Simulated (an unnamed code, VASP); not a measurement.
# Two plane-wave programs on FeSi

```
Fe Si
1.0
     4.40151    0.00000    0.00000
     0.00000    4.40151    0.00000
     0.00000    0.00000    4.40151
Fe Si
4 4
Cartesian
  0.6043 0.6043 0.6043
  1.5964 3.7972 2.8051
  2.8051 1.5964 3.7972
  3.7972 2.8051 1.5964
  3.7030 3.7030 3.7030
  2.8993 0.6985 1.5022
  1.5022 2.8993 0.6985
  0.6985 1.5022 2.8993
```

Alike in both runs: functional PBE; dispersion D3(BJ); k mesh 8 × 8 × 8; occupations gaussian, width 0.01 eV; no spin polarisation.

The unnamed code relaxed the structure, and its values are those at the end. VASP's run is a single point on that final structure, the one shown.

|  | VASP | unnamed code |
| --- | --- | --- |
| version | VASP 6.6.1 | unnamed code |
| potentials or method | VASP PAW PBE potentials, release 64 (Fe, Si) | scalar-relativistic, plane waves, PAW |
| plane-wave cutoff (eV) | 520 | 420 |
| valence electrons in the cell | 48 | 80 |

The unnamed code gave:

- gap on the k mesh at the Fermi level (eV): 0.17
- least direct gap on the mesh (eV): 0.18
- pressure (GPa): 0.0
- rms of the force components (eV/Å): 0.002

Which values does VASP return?

gap on the k mesh at the Fermi level (eV): 0.16; least direct gap on the mesh (eV): 0.17; pressure (GPa): 0.2; rms of the force components (eV/Å): 0.017.

VASP's potentials hold 48 valence electrons a cell and the unnamed code's 80, so a difference there can come from the potentials and not from the codes.

Time and hardware:

|  | unnamed code | VASP |
| --- | --- | --- |
| wall time | 53 s | not given |
| run on | 2 threads | 1 core |
| processor | Arm Neoverse V1 | Intel Xeon 8259CL |
| launch command | `dft run input.yaml --threads 2 --pin off --max-ram 5120MiB --backend cpu --events-out ev --progress --plain --runs-dir out` | `mpirun -np 1 vasp_std > vasp.out` |

Each time is that of a single run on a host shared with other jobs, which can slow it. The unnamed code's time covers its whole relaxation, of 5 steps. The unnamed code was a development build.
